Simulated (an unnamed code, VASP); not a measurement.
# SnO: VASP beside the unnamed code

```xyz
8
Lattice="2.5000 -2.8600 0.0000 2.5000 2.8600 0.0000 0.0000 0.0000 11.1200" Properties=species:S:1:pos:R:3 pbc="T T T"
Sn    0.0000    0.0000    0.0000
Sn    0.0000    0.0000    5.5600
Sn    2.5000   -0.3375    2.8245
Sn    2.5000    0.3375    8.3845
O     3.4000   -1.4300    4.2256
O     1.6000    1.4300    9.7856
O     1.6000   -1.4300    4.2256
O     3.4000    1.4300    9.7856
```

Alike in both runs: task single point; functional PBE; k mesh 10 × 10 × 4; occupations gaussian, width 0.1 eV; no spin polarisation.

|  | VASP | unnamed code |
| --- | --- | --- |
| version | VASP 6.6.1 | unnamed code |
| potentials or method | VASP PAW PBE potentials, release 64 (Sn_d, O) | scalar-relativistic, plane waves, PAW |
| plane-wave cutoff (eV) | 520 | 420 |
| valence electrons in the cell | 80 | 80 |

```tsv
	VASP	unnamed code	unnamed code less VASP
gap on the k mesh at the Fermi level (eV)	none	none	-
pressure (GPa)	10.2	10.0	-0.15
traceless stress, the component that is largest in VASP (GPa)	20.44	20.54	+0.100
rms of the force components (eV/Å)	3.724	3.702	-0.0228
```

Atom by atom the forces differ by 0.044 eV/Å (rms over components). A gap of «none» marks a metal or a gap that the smearing closes.

Run times:

|  | VASP | unnamed code |
| --- | --- | --- |
| wall time | not given | 47 s |
| run on | 1 core | 2 threads |
| processor | Intel Xeon 8259CL | Intel Xeon at 2.7 GHz |
| launch command | `mpirun -np 1 vasp_std > vasp.out` | `dft run input.yaml --threads 2 --pin off --max-ram 5120MiB --backend cpu --events-out ev --progress --plain --runs-dir out` |

Each time is that of a single run on a host shared with other jobs, which can slow it. A time includes anything else that the run computed. The unnamed code was a development build.
